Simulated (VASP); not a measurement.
InAs, 2 atoms in the cell. Symmetry: F-43m, No. 216, cubic system. The conventional cell has a = 5.681 Å, b = 5.681 Å, c = 5.681 Å, α = 90.00°, β = 90.00°, γ = 90.00°. Within 3.2 Å of In (site symmetry -43m) lie 4 As at 2.46 Å. Within 3.2 Å of As (site symmetry -43m) lie 4 In at 2.46 Å. 

| Property | Result |
| --- | --- |
| Program | VASP 6.6.1 |
| Task | single point |
| Functional | PBEsol |
| Potentials or basis | VASP PAW PBE potentials, release 64 (In_d, As) |
| Cutoff | 500 eV |
| k mesh | 10 × 10 × 10 |
| Occupations | gaussian, width 0.02 eV |
| Spin | no spin polarisation |
| Dipole correction | no |
| Further INCAR settings | ALGO = Normal; EDIFF = 1e-06; NBANDS = 16 |

Potentials or basis: VASP PAW PBE potentials, release 64 (In_d, As).

Launch:

```sh
$ cat potpaw_PBE.64/In_d/POTCAR potpaw_PBE.64/As/POTCAR > POTCAR
$ mpirun -np 1 vasp_std > vasp.out
```

Hardware: 1 thread of Intel Xeon 8481C, on a shared host.

Question: How long does it take, and how much memory?

Answer: It took 48 s on 1 thread of Intel Xeon 8481C, with other jobs on the host, peak memory 0.18 GiB. Counts: scf iterations 13, k points 47.
